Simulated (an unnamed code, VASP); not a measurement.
One calculation of BN, two programs

```
CELL_PARAMETERS angstrom
2.52070 0.00000 0.00000
-1.26035 2.18299 0.00000
0.00000 0.00000 4.23694
ATOMIC_POSITIONS crystal
B 0.33333 0.66667 0.99978
B 0.66667 0.33333 0.49978
N 0.33333 0.66667 0.37422
N 0.66667 0.33333 0.87422
```

Change from the starting cell: strained cell.

Alike in both runs: functional LDA; k mesh 9 × 9 × 6; occupations gaussian, width 0.02 eV; no spin polarisation.

The unnamed code relaxed the structure, and its values are those at the end. VASP's run is a single point on that final structure, the one shown.

|  | VASP | unnamed code |
| --- | --- | --- |
| version | VASP 6.6.1 | unnamed code |
| potentials or method | VASP PAW LDA potentials, release 64 (B, N), cutoff 600 eV | scalar-relativistic, plane waves, PAW |
| valence electrons in the cell | 16 | 16 |

VASP gave:

| Quantity | Value |
| --- | --- |
| gap on the k mesh at the Fermi level (eV) | 4.87 |
| least direct gap on the mesh (eV) | 8.05 |
| pressure (GPa) | -4.3 |
| rms of the force components (eV/Å) | 0.005 |

**Question.** Which values does the unnamed code return?

**Answer.** gap on the k mesh at the Fermi level (eV): 4.89; least direct gap on the mesh (eV): 8.05; pressure (GPa): -5.1; rms of the force components (eV/Å): 0.000.

LDA's correlation is that of Perdew and Zunger in VASP and of Perdew and Wang (1992) in the unnamed code. The unnamed code's warnings: stress scf threshold loose.

Run times:

- unnamed code: 0.95 s of wall time on 4 threads of an Intel Xeon Platinum 8259CL (Skylake/Cascade Lake), started by `dft run input.yaml --threads 4 --pin off --max-ram 10240MiB --backend cpu --events-out ev --progress --plain --runs-dir out`.

Each time is that of a single run on a host shared with other jobs, which can slow it. The unnamed code's time covers its whole relaxation, of 2 steps. The unnamed code was a development build.
